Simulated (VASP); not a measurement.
# BaO (Fm-3m) in VASP: G0W0 quasiparticle levels with LDA

Aim: the G0W0 quasiparticle levels of BaO with LDA.

Program: VASP 6.6.1. These are calculated values, not measurements. Logs are shortened: lines on timing, memory, paths and dates and some standing lists are left out, and cuts for length are marked.

**1. The cell of the first run**

The structure is cubic, space group Fm-3m (No. 225). Conventional cell: a = 5.544 Å, b = 5.544 Å, c = 5.544 Å, α = 90.00°, β = 90.00°, γ = 90.00°. Within 3.7 Å of Ba (site symmetry m-3m) lie 6 O at 2.77 Å. Within 3.7 Å of O (site symmetry m-3m) lie 6 Ba at 2.77 Å.

**2. G0W0 quasiparticle levels, LDA**

Contents of POSCAR:

```
BaO
1.0
    0.0000000000      2.7719426831      2.7719426831
    2.7719426831      0.0000000000      2.7719426831
    2.7719426831      2.7719426831      0.0000000000
Ba O
1 1
Direct
    0.0000000000      0.0000000000      0.0000000000
    0.5000000000      0.5000000000      0.5000000000
```

Contents of INCAR.step1:

```
SYSTEM = BaO
PREC = Accurate ; ENCUT = 500
EDIFF = 1E-8 ; ISMEAR = 0
SIGMA = 0.01 ; LREAL = .FALSE.
LASPH = .TRUE. ; NELM = 100
ALGO = Normal ; LWAVE = .TRUE.
LCHARG = .FALSE. ; GGA = CA
```

Contents of INCAR.step2:

```
SYSTEM = BaO
PREC = Accurate ; ENCUT = 500
EDIFF = 1E-8 ; ISMEAR = 0
SIGMA = 0.01 ; LREAL = .FALSE.
LASPH = .TRUE. ; NELM = 1
ALGO = Exact ; LWAVE = .TRUE.
LCHARG = .FALSE. ; GGA = CA
NBANDS = 119 ; LOPTICS = .TRUE.
ISTART = 1
```

Contents of INCAR.step3:

```
SYSTEM = BaO
PREC = Accurate ; ENCUT = 500
EDIFF = 1E-8 ; ISMEAR = 0
SIGMA = 0.01 ; LREAL = .FALSE.
LASPH = .TRUE. ; ALGO = EVGW0
LWAVE = .FALSE. ; LCHARG = .FALSE.
GGA = CA ; NELMGW = 1
NBANDS = 119 ; ENCUTGW = 60
NOMEGA = 48 ; PRECFOCK = Fast
ISTART = 1 ; NBANDSGW = 16
```

Contents of KPOINTS:

```
Automatic mesh
0
G
  4 4 4
  0 0 0
```

Potentials or basis: VASP PAW LDA potentials, release 64 (Ba_sv_GW, O_GW).

The run is started by

```
$ cat potpaw_LDA.64/Ba_sv_GW/POTCAR potpaw_LDA.64/O_GW/POTCAR > POTCAR
$ cp INCAR.step1 INCAR
$ mpirun -np 1 vasp_std > vasp.out
$ cp INCAR.step2 INCAR
$ mpirun -np 1 vasp_std > vasp.out
$ cp INCAR.step3 INCAR
$ mpirun -np 1 vasp_std > vasp.out
```

OUTCAR:

```text
SYSTEM = BaO
   PREC = Accurate
   ENCUT = 500
   EDIFF = 1E-8
   ISMEAR = 0
   LREAL = .FALSE.
   LASPH = .TRUE.
   GGA = CA
   NELMGW = 1
   ENCUTGW = 60
   PRECFOCK = Fast
   ISTART = 1

 ion  position               nearest neighbor table
   1  0.000  0.000  0.000-
   2  0.500  0.500  0.500-

  LATTYP: Found a face centered cubic cell.
 ALAT       =     5.5438853662

  Lattice vectors:

 A1 = (   0.0000000000,   2.7719426831,   2.7719426831)
 A2 = (   2.7719426831,   0.0000000000,   2.7719426831)
 A3 = (   2.7719426831,   2.7719426831,   0.0000000000)

Analysis of symmetry for initial positions (statically):
=====================================================================
 Subroutine PRICEL returns:
 Original cell was already a primitive cell.

 Routine SETGRP: Setting up the symmetry group for a
 face centered cubic supercell.

 Subroutine GETGRP returns: Found 48 space group operations
 (whereof 48 operations were pure point group operations)
 out of a pool of 48 trial point group operations.

The static configuration has the point symmetry O_h .

Analysis of symmetry for dynamics (positions and initial velocities):
=====================================================================
 Subroutine PRICEL returns:
 Original cell was already a primitive cell.

 Routine SETGRP: Setting up the symmetry group for a
 face centered cubic supercell.

 Subroutine GETGRP returns: Found 48 space group operations
 (whereof 48 operations were pure point group operations)
 out of a pool of 48 trial point group operations.

The dynamic configuration has the point symmetry O_h .

 Subroutine INISYM returns: Found 48 space group operations
 (whereof 48 operations are pure point group operations),
 and found     1 'primitive' translations

----------------------------------------------------------------------------------------

                                     Primitive cell

  volume of cell :      42.5974

  direct lattice vectors                    reciprocal lattice vectors
     0.000000000  2.771942683  2.771942683    -0.180378910  0.180378910  0.180378910
     2.771942683  0.000000000  2.771942683     0.180378910 -0.180378910  0.180378910
     2.771942683  2.771942683  0.000000000     0.180378910  0.180378910 -0.180378910

  length of vectors
     3.920118937  3.920118937  3.920118937     0.312425437  0.312425437  0.312425437

  position of ions in fractional coordinates (direct lattice)
     0.000000000  0.000000000  0.000000000
     0.500000000  0.500000000  0.500000000

  ion indices of the primitive-cell ions
   primitive index   ion index
                 1           1
                 2           2

----------------------------------------------------------------------------------------

 KPOINTS: Automatic mesh

Automatic generation of k-mesh.
 Grid dimensions read from file:
 generate k-points for:    4    4    4

 Generating k-lattice:

  Cartesian coordinates                     Fractional coordinates (reciprocal lattice)
    -0.045094728  0.045094728  0.045094728     0.250000000  0.000000000  0.000000000
     0.045094728 -0.045094728  0.045094728     0.000000000  0.250000000  0.000000000
     0.045094728  0.045094728 -0.045094728     0.000000000  0.000000000  0.250000000

  Length of vectors
     0.078106359  0.078106359  0.078106359

  Shift w.r.t. Gamma in fractional coordinates (k-lattice)
     0.000000000  0.000000000  0.000000000

 Subroutine IBZKPT returns following result:
 ===========================================

 Found      8 irreducible k-points:

 Following reciprocal coordinates:
            Coordinates               Weight
  0.000000  0.000000  0.000000      1.000000
  0.250000  0.000000  0.000000      8.000000
  0.500000  0.000000  0.000000      4.000000
  0.250000  0.250000  0.000000      6.000000
  0.500000  0.250000  0.000000     24.000000
 -0.250000  0.250000  0.000000     12.000000
  0.500000  0.500000  0.000000      3.000000
 -0.250000  0.500000  0.250000      6.000000
   k-points           NKPTS =      8   k-points in BZ     NKDIM =     64   number of bands    NBANDS=    119
   number of dos      NEDOS =    301   number of ions     NIONS =      2
   total plane-waves  NPLWV =  27000
   dimension x,y,z NGX =    30 NGY =   30 NGZ =   30
   dimension x,y,z NGXF=    60 NGYF=   60 NGZF=   60
   ions per type =               1   1
   NGX,Y,Z   is equivalent  to a cutoff of  12.72, 12.72, 12.72 a.u.
   NGXF,Y,Z  is equivalent  to a cutoff of  25.45, 25.45, 25.45 a.u.
 SYSTEM =  BaO
   PREC   = accura    normal or accurate (medium, high low for compatibility)
   ISTART =      1    job   : 0-new  1-cont  2-samecut
   ICHARG =      0    charge: 1-file 2-atom 10-const
   ISPIN  =      1    spin polarized calculation?
   LNONCOLLINEAR =      F non collinear calculations
   LSORBIT =      F    spin-orbit coupling
   LASPH  =      T    aspherical Exc in radial PAW
   ENCUT  =  500.0 eV  36.75 Ry    6.06 a.u.   7.15  7.15  7.15*2*pi/ulx,y,z
   NELM   =     60;   NELMIN=  2; NELMDL=  0     # of ELM steps
   EDIFF  = 0.1E-07   stopping-criterion for ELM
   LREAL  =      F    real-space projection
   EDIFFG = 0.1E-06   stopping-criterion for IOM
   NSW    =      0    number of steps for IOM
   IBRION =     -1    ionic relax: 0-MD 1-quasi-New 2-CG
   NFREE  =      0    steps in history (QN), initial steepest desc. (CG)
   ISIF   =      0    stress and relaxation
   ISYM   =      3    0-nonsym 1-usesym 2-fastsym
   POTIM  = 0.5000    time-step for ionic-motion
   TEBEG  =    0.0;   TEEND  =   0.0 temperature during run
   PSTRESS=    0.0 pullay stress
   NELECT =      16.0000    total number of electrons
   NUPDOWN=      -1.0000    fix difference up-down
   EMIN   =  10.00;   EMAX   =-10.00  energy-range for DOS
   EFERMI =   0.00;   METHOD = LEGACY
   ISMEAR =     0;   SIGMA  =   0.01  broadening in eV -4-tet -1-fermi 0-gaus
   EFERMI_NEDOS =   21; number of points for ismear=-14 and -15
   IALGO  =     38    algorithm
   IMIX   =      4    mixing-type and parameters
     AMIX     =   0.40;   BMIX     =  1.00
     AMIX_MAG =   1.60;   BMIX_MAG =  1.00
  volume/ion in A,a.u.               =      21.30       143.73
  Fermi-wavevector in a.u.,A,eV,Ry     =   1.181192  2.232130 18.983054  1.395215
  Thomas-Fermi vector in A             =   2.317470
   LORBIT       =      0    0 simple, 1 ext, 2 COOP (PROOUT), +10 PAW based schemes
   GGA     = CA    functional components
   LHFCALC =     T    Hartree Fock is set to
   PRECFOCK=fast      Normal, Fast or Accurate (Low or Medium for compatibility)
   ENCUT4O =  -1.0   cutoff for four orbital integrals eV
   NKREDX  =     1    reduce k-point grid by
   NKREDY  =     1    reduce k-point grid by
   NKREDZ  =     1    reduce k-point grid by
   AEXX    =    1.0000 exact exchange contribution
   HFSCREEN=    0.0000 screening length (either q_TF or 0.3 A-1)
   HFSCREENC=   0.0000 screening length for correlation (either q_TF or 0.3 A-1)
   ENCUTFOCK=  -1.0 apply spherical cutoff to Coloumb kernel
   IVDW    =     0    specifies the selected vdW correction
   LEPSILON=     F    determine dielectric tensor
   LRPA    =     F    only Hartree local field effects (RPA)
   LRPAFORCE           =     F    calculate RPA forces
   ENCUTGW             =  60.0    cutoff for response function in eV
   ENCUTGWSOFT         =  48.0    soft cutoff for Coulomb kernel in GW response function in eV
   ENCUTLF             =  -1.0    cutoff for local field effects
   NELMGW              =     1    number of iterations in solving QP/BSE equation
   NELMHF              =     1    number of iterations in the inner HF iteration
   NKREDLFX            =     1    NKREDLFY  =   1   NKREDLFZ  =   1
 non-spin polarized calculation
 Gauss-broadening in eV      SIGMA  =   0.01
  energy-cutoff  :      500.00
  volume of cell :       42.60
 maximum number of plane-waves:      1106
 NGX is ok and might be reduce to    30
  NGX = 16; NGY = 16; NGZ = 16
   NGX = 15   NGY = 15   NGZ = 15
 maximum number of plane-waves:        59
 NGX is ok and might be reduce to    10

 QP shifts <psi_nk| G(iteration)W_0 |psi_nk>: iteration 1
 for sc-GW calculations column KS-energies equals QP-energies in previous step
 and V_xc(KS)=  KS-energies - (<T + V_ion + V_H > + <T+V_H+V_ion>^1  + <V_x>^1)

 k-point   1 :       0.0000    0.0000    0.0000
  band No.  KS-energies  QP-energies   sigma(KS)   V_xc(KS)     V^pw_x(r,r')   Z            occupation Imag(sigma)

      1     -21.7071     -22.3000     -16.1612     -15.2761     -24.5891       0.6698       2.0000       1.4167
      2     -10.7401     -12.4812     -21.8102     -19.1105     -30.4637       0.6449       2.0000       0.7918
      3      -6.2341      -7.3269     -16.0204     -14.6193     -19.4970       0.7799       2.0000       0.2529
      4      -6.2341      -7.3269     -16.0204     -14.6193     -19.4970       0.7799       2.0000       0.2529
      5      -6.2341      -7.3269     -16.0204     -14.6193     -19.4970       0.7799       2.0000       0.2529
      6       3.4845       3.1119     -18.7069     -18.1909     -23.0917       0.7220       2.0000       0.1829
[... 8 lines left out ...]
     15      11.2774      13.6744      -7.3796     -10.4129      -2.0687       0.7902       0.0000      -0.2383
     16      14.3255      19.2787      -9.1281     -15.6860      -3.0276       0.7553       0.0000      -0.2085

 k-point   2 :       0.2500    0.0000    0.0000
  band No.  KS-energies  QP-energies   sigma(KS)   V_xc(KS)     V^pw_x(r,r')   Z            occupation Imag(sigma)

      1     -21.5788     -22.1735     -16.2362     -15.3579     -24.5957       0.6771       2.0000       1.3748
      2     -11.1267     -12.7785     -20.9459     -18.3838     -29.4830       0.6447       2.0000       0.7781
      3      -6.3444      -7.5336     -16.5932     -15.0616     -20.3274       0.7765       2.0000       0.2752
      4      -6.2971      -7.3988     -15.9556     -14.5446     -19.4040       0.7808       2.0000       0.2440
      5      -6.2971      -7.3988     -15.9556     -14.5446     -19.4040       0.7808       2.0000       0.2440
      6       2.5554       2.0830     -16.6604     -16.0064     -20.6772       0.7223       2.0000       0.2030
[... 8 lines left out ...]
     15      13.1610      16.7918      -8.3864     -13.0743      -2.6882       0.7745       0.0000      -0.2414
     16      14.0424      18.7545      -8.8921     -15.0639      -2.8594       0.7635       0.0000      -0.2141

 k-point   3 :       0.5000    0.0000    0.0000
  band No.  KS-energies  QP-energies   sigma(KS)   V_xc(KS)     V^pw_x(r,r')   Z            occupation Imag(sigma)

      1     -21.4437     -22.0353     -16.3153     -15.4489     -24.6043       0.6829       2.0000       1.3287
      2     -11.5129     -13.0884     -20.1783     -17.7316     -28.6374       0.6439       2.0000       0.7895
      3      -6.4414      -7.7170     -17.0887     -15.4409     -21.0503       0.7741       2.0000       0.3014
      4      -6.3574      -7.4680     -15.8982     -14.4749     -19.3174       0.7803       2.0000       0.2355
      5      -6.3574      -7.4680     -15.8982     -14.4749     -19.3174       0.7803       2.0000       0.2355
      6       1.8959       1.3584     -15.6577     -14.9131     -19.6380       0.7220       2.0000       0.2345
[... 74 lines left out ...]
      1     -21.3735     -21.9643     -16.3600     -15.5040     -24.6353       0.6902       2.0000       1.3333
      2     -10.9194     -12.6621     -21.7158     -18.9901     -30.4720       0.6394       2.0000       0.7968
      3      -7.7704      -8.9083     -15.0536     -13.5264     -19.0342       0.7451       2.0000       0.4260
      4      -6.8397      -7.9586     -15.6700     -14.2102     -19.3450       0.7665       2.0000       0.3176
      5      -6.8397      -7.9586     -15.6700     -14.2102     -19.3450       0.7665       2.0000       0.3176
      6       3.7194       3.3642     -18.8844     -18.3971     -23.1709       0.7290       2.0000       0.1739
[... 8 lines left out ...]
     15      13.6142      18.0026      -8.6128     -14.3415      -2.6381       0.7660       0.0000      -0.2199
     16      13.8203      15.3351     -10.0271     -11.9575      -5.2999       0.7847       0.0000      -0.3272

 k-point   8 :      -0.2500    0.5000    0.2500
  band No.  KS-energies  QP-energies   sigma(KS)   V_xc(KS)     V^pw_x(r,r')   Z            occupation Imag(sigma)

      1     -21.3681     -21.9598     -16.3624     -15.5060     -24.6292       0.6909       2.0000       1.3248
      2     -11.1303     -12.8146     -21.1760     -18.5452     -29.8325       0.6402       2.0000       0.7868
      3      -7.3364      -8.4726     -15.3166     -13.8146     -19.1392       0.7564       2.0000       0.3751
      4      -7.3364      -8.4726     -15.3166     -13.8146     -19.1392       0.7564       2.0000       0.3751
      5      -6.2979      -7.4631     -16.3993     -14.9057     -20.0077       0.7801       2.0000       0.2562
      6       2.5652       2.0986     -17.5079     -16.8545     -21.9339       0.7140       2.0000       0.2189
[... 8 lines left out ...]
     15      13.8442      15.3501     -10.0663     -11.9873      -5.3160       0.7839       0.0000      -0.3301
     16      14.1344      16.5353     -10.4276     -13.5261      -5.5536       0.7749       0.0000      -0.2085
```

It took 2.2 min on 1 thread of Intel Xeon Platinum 8259CL at 2.50GHz (Skylake/Cascade Lake), shared host; peak memory 0.41 GiB.

Results:

```yaml
Band_gap_on_the_k_mesh_mean-field_level: 1.90 eV, direct
Quasiparticle_gap: 3.10 eV
Least_direct_quasiparticle_gap: 3.10 eV
```

Caveat: the k points lie up to 0.49 Å⁻¹ apart; bands, screening cutoff and mesh are small and nothing is extrapolated, so the quasiparticle values aren't converged; spin-orbit coupling is left out, which moves the levels of the heavy elements.
